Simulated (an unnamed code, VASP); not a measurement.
# SnSe in VASP and in the unnamed code

Contents of INCAR:

```
SYSTEM = SnSe
PREC     = Accurate       ! precision mode
ENCUT    = 400            ! plane-wave cutoff, eV
EDIFF    = 1E-8           ! SCF threshold, eV
ISMEAR   = -1             ! smearing method
SIGMA    = 0.01           ! smearing width, eV
LREAL    = .False.        ! projectors in reciprocal space
LASPH    = .True.         ! aspherical terms in the spheres
NELM     = 120            ! most SCF steps
ALGO     = Normal         ! electronic algorithm
ISIF     = 2              ! what is computed and relaxed
LWAVE    = .False.        ! write WAVECAR
LCHARG   = .False.        ! write CHGCAR
GGA      = PS             ! functional
LEFG     = .True.       
NBANDS   = 17             ! bands
GGA_COMPAT= .False.
```

The input KPOINTS:

```
regular mesh
0
Gamma
  7 7 7
  0 0 0
```

The input POSCAR:

```
SnSe
1.0
    0.0000000000      3.0100000000      2.9498000000
    3.0100000000      0.0000000000      2.9498000000
    3.0100000000      3.0100000000      0.0000000000
Sn Se
1 1
Direct
    0.0000000000      0.0000000000      0.0000000000
    0.5000000000      0.5000000000      0.5000000000
```

Input for the unnamed code:

```yaml
crystal:
  lattice:
    - [0.0, 3.01, 2.9498]
    - [3.01, 0.0, 2.9498]
    - [3.01, 3.01, 0.0]
  atoms:
    - { symbol: Sn, position: [0.0, 0.0, 0.0] }
    - { symbol: Se, position: [0.5, 0.5, 0.5] }
kpoints:
  mp_grid: { grid: [7, 7, 7] }
scf:
  occupations: { method: fermi_dirac, width: 0.01 }
hamiltonian:
  xc: pbesol
  pseudopotentials: { kind: all_electron, datasets: crystal }
output:
  forces: true
  stress: true
  eigenvalues: true
  efg: { contact_densities: true }
```

Change from the starting cell: zz strain of -2 %, crystal datasets.

Alike in both runs: task electric field gradients; functional PBEsol; k mesh 7 × 7 × 7; occupations fermi-dirac, width 0.01 eV; no spin polarisation.

|  | VASP | unnamed code |
| --- | --- | --- |
| version | VASP 6.6.1 | unnamed code |
| potentials or method | VASP PAW PBE potentials, release 64 (Sn_d, Se), cutoff 400 eV | all-electron PAW with datasets made for the crystal, scalar-relativistic |

|  | VASP | unnamed code | unnamed code less VASP |
| --- | --- | --- | --- |
| gap on the k mesh at the Fermi level (eV) | 0.62 | 0.62 | +0.002 |
| pressure (GPa) | -0.8 | -0.8 | 0.00 |
| traceless stress, the component that is largest in VASP (GPa) | 1.75 | 1.75 | -0.009 |
| size of Vzz on the site where it differs most (V/Å²) | 28.0 | 29.1 | +1.07 |

VASP's potentials were made for PBE, not for PBEsol. The unnamed code ran all-electron here, and VASP with PAW potentials.

Time and hardware:

|  | VASP | unnamed code |
| --- | --- | --- |
| wall time | not given | 4.3 s |
| run on | 1 core | 1 thread |
| processor | Intel Xeon 8259CL | Arm Neoverse V2 |
| launch command | `mpirun -np 1 vasp_std > vasp.out` | `dft run input.yaml --threads 1 --pin off --max-ram 3072MiB --backend cpu --events-out ev --progress --plain --runs-dir out` |

Each time is that of a single run on a shared host, so it is rough. A run may also have computed things that aren't shown. The unnamed code was a development build. These times show the scale of the cost.
